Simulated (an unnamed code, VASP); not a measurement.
## Two plane-wave programs on Si

```
CELL_PARAMETERS angstrom
0.00000 5.43000 5.43000
5.43000 0.00000 5.43000
5.43000 5.43000 0.00000
ATOMIC_POSITIONS crystal
Si 0.99913 0.00049 0.99957
Si 0.12272 0.12291 0.12277
Si 0.99684 0.99676 0.50289
Si 0.12312 0.12329 0.63025
Si 0.99675 0.50318 0.99672
Si 0.12281 0.63126 0.12287
Si 0.99687 0.50340 0.50295
Si 0.12634 0.62456 0.62452
Si 0.50278 0.99679 0.99684
Si 0.62976 0.12344 0.12332
Si 0.50304 0.99686 0.50325
Si 0.62463 0.12604 0.62464
Si 0.50284 0.50349 0.99687
Si 0.62454 0.62460 0.12624
Si 0.50018 0.49990 0.50009
Si 0.62466 0.62470 0.62467
Si 0.24915 0.25048 0.24957
```

Alike in both runs: functional LDA; k mesh 2 × 2 × 2; occupations gaussian, width 0.05 eV; no spin polarisation.

The unnamed code relaxed the structure, and its values are those at the end. VASP's run is a single point on that final structure, the one shown.

|  | VASP | unnamed code |
| --- | --- | --- |
| version | VASP 6.6.1 | unnamed code |
| potentials or method | VASP PAW LDA potentials, release 64 (Si), cutoff 520 eV | scalar-relativistic, plane waves, PAW |
| valence electrons in the cell | 68 | 68 |

|  | VASP | unnamed code | unnamed code less VASP |
| --- | --- | --- | --- |
| rms of the force components (eV/Å) | 0.011 | 0.012 | +0.0008 |

LDA's correlation is that of Perdew and Zunger in VASP and of Perdew and Wang (1992) in the unnamed code.

The k mesh is coarse, so the values compare programs but aren't converged.

Time and hardware:

|  | unnamed code | VASP |
| --- | --- | --- |
| wall time | 23 s | not given |
| run on | 1 thread | 1 core |
| processor | Arm Neoverse V1 | Intel Xeon Platinum 8259CL (Skylake/Cascade Lake) |
| launch command | `dft run input.yaml --threads 1 --pin off --max-ram 3072MiB --backend cpu --events-out ev --progress --plain --runs-dir out` | `mpirun -np 1 vasp_std > vasp.out` |

Each run was timed once on a host shared with other jobs, which can slow it. The unnamed code's time covers its whole relaxation, of 4 steps. The unnamed code was a development build. These times show the scale of the cost.
